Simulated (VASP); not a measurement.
The system is LiF.

```xyz
2
Lattice="2.5163 0.0000 0.0000 0.0000 2.5163 0.0000 0.0000 0.0000 2.5163" Properties=species:S:1:pos:R:3 pbc="T T T"
Li    0.0000    0.0000    0.0000
F     1.2581    1.2581    1.2581
```

Base run:

```yaml
Program: VASP 6.6.1
Functional: PBE
Potentials_or_basis: VASP PAW PBE potentials, release 64 (Li_sv, F)
Cutoff: 520 eV
k_mesh: 8 × 8 × 8
Occupations: gaussian, width 0.01 eV
Spin: no spin polarisation
```

Its results: band gap on the k mesh 7.95 eV (least direct gap 8.67 eV).

Task: The run is repeated on the same cell with these changes: functional from PBE to HSE06; k mesh from 8 × 8 × 8 to 6 × 6 × 6. What comes out?

Result: Band gap on the k mesh 10.17 eV (least direct gap 10.93 eV).

Several settings changed at once.

Caveats: the structure was generated, so it needn't be the stable form of LiF.

A k mesh can miss the band edges.

Wall-clock times with 2 atoms in the input: PBE single point, 5.5 s; HSE06 single point, 5.9 min. They ran on one MPI rank of AMD EPYC 7R43 (Zen 3). Launch command: `mpirun -np 1 vasp_std > vasp.out`. This isn't a like-for-like benchmark. The hosts were shared with other jobs.
